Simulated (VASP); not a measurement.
Input of a VASP 6.6.1 run:

Contents of INCAR:

```
SYSTEM = KTaO3
PREC = Accurate
ENCUT = 520
EDIFF = 1E-6
ISMEAR = -1
SIGMA = 0.05
LREAL = .FALSE.
LASPH = .TRUE.
NELM = 120
ALGO = Normal
ISIF = 2
LWAVE = .FALSE.
LCHARG = .FALSE.
GGA = PS
NBANDS = 27
GGA_COMPAT = .FALSE.
```

Contents of KPOINTS:

```
Automatic mesh
0
G
  5 5 4
  0 0 0
```

Contents of POSCAR:

```
KTaO3
1.0
    3.9854390000      0.0000000000      0.0000000000
    0.0000000000      3.9854390000      0.0000000000
    0.0000000000      0.0000000000      3.9854390000
K Ta O
1 1 3
Direct
    0.0000000000      0.0000000000      0.0000000000
    0.5000000000      0.5000000000      0.5000000000
    0.5000000000      0.5000000000      0.0000000000
    0.0000000000      0.5000000000      0.5000000000
    0.5000000000      0.0000000000      0.5000000000
```

Potentials or basis: VASP PAW PBE potentials, release 64 (K_sv, Ta_pv, O).

The run is started by

```sh
$ cat potpaw_PBE.64/K_sv/POTCAR potpaw_PBE.64/Ta_pv/POTCAR potpaw_PBE.64/O/POTCAR > POTCAR
$ mpirun -np 1 vasp_std > vasp.out
```

(1) Predict the pressure.

(2) What does it give for the band gap on the k mesh?

Answers

(1) 0.7 GPa.

(2) 2.14 eV (least direct gap 2.70 eV).

Caveat: the PAW data sets were made with another functional, which shifts forces and pressure a little; spin-orbit coupling is left out, which moves the levels of the heavy elements.

Time and hardware: the PBEsol single point behind this (5 atoms in its input) took 30 s of wall time on one MPI rank of Intel Xeon 8481C. The host was shared with other jobs, which can slow a run.
